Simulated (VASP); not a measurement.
A run of VASP 6.6.1:

The input POSCAR:

```
C
1.0
    1.2562584601      0.7253011601      1.0257846942
   -1.2562584601      0.7253011601      1.0257846942
    0.0000000000     -1.4506023202      1.0257846942
C
1
Direct
    0.0000000000      0.0000000000      0.0000000000
```

The input INCAR.step1:

```
PREC = Accurate ; ENCUT = 660
ISMEAR = 0 ; SIGMA = 0.1
LREAL = F ; LASPH = T
NELM = 120 ; NBANDS = 8
GGA = PE ; ALGO = Normal
EDIFF = 1E-5 ; LWAVE = T
LCHARG = F ; GGA_COMPAT = F
```

File INCAR.step2:

```
PREC = Accurate ; ENCUT = 660
EDIFF = 1E-6 ; ISMEAR = 0
SIGMA = 0.1 ; LREAL = F
LASPH = T ; NELM = 120
ALGO = Normal ; ISIF = 2
LWAVE = F ; LCHARG = F
METAGGA = R2SCAN ; LMIXTAU = T
NBANDS = 8 ; ISTART = 1
GGA_COMPAT = F
```

The input KPOINTS:

```
regular mesh
0
Gamma
  9 9 9
```

Potentials or basis: VASP PAW PBE potentials, release 64 (C).

Launch:

```sh
$ cat potpaw_PBE.64/C/POTCAR > POTCAR
$ cp INCAR.step1 INCAR
$ mpirun -np 1 vasp_std > vasp.out
$ cp INCAR.step2 INCAR
$ mpirun -np 1 vasp_std > vasp.out
```

Hardware: 1 thread of Intel Xeon 8481C (shared host).

Task: How long does it take, and how much memory?

Result: It took 9.6 s on 1 thread of Intel Xeon 8481C (shared host), peak memory 0.11 GiB. Counts: k points 85.
